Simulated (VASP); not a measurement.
Here is a VASP 6.6.1 calculation.

INCAR

```
  PREC = Accurate
  ENCUT = 400
  EDIFF = 1E-6
  ISMEAR = 1
  SIGMA = 0.1
  LREAL = F
  LASPH = T
  NELM = 120
  ALGO = Normal
  ISIF = 2
  LWAVE = F
  LCHARG = F
  LDIPOL = T
  IDIPOL = 3
  DIPOL = 0.5 0.5 0.375
  GGA = PS
  IVDW = 12
  NBANDS = 22
  GGA_COMPAT = F
  NELMDL = -8
```

The input KPOINTS:

```
Automatic mesh
0
Gamma
  12 12 1
```

File POSCAR:

```
Hf
1.0
    3.1756130442      0.0000000000      0.0000000000
   -1.5878065221      2.7501615688      0.0000000000
    0.0000000000      0.0000000000     25.0302564866
Hf
3
Direct
    0.6666666667      0.3333333333      0.2796615370
    0.3333333333      0.6666666667      0.3719784263
    0.6666666667      0.3333333333      0.4731990087
```

Potentials or basis: VASP PAW PBE potentials, release 64 (Hf_pv).

Launch:

```sh
$ cat potpaw_PBE.64/Hf_pv/POTCAR > POTCAR
$ mpirun -np 1 vasp_std > vasp.out
```

(1) Estimate the dispersion energy per atom.

(2) What does it give for the band gap on the k mesh?

(3) Estimate the largest force.

Results:

(1) -0.317 eV.

(2) zero (bands 15 and 16 overlap by 1.15 eV).

(3) 0.819 eV/Å.

Caveat: the PAW data sets were made with another functional, which shifts forces and pressure a little; spin-orbit coupling is left out, which moves the levels of the heavy elements.

The PBEsol+D3(BJ) single point behind this (3 atoms in its input) needed 3.4 min (wall time) on one MPI rank of Intel Xeon 8481C. The host was shared with other jobs.
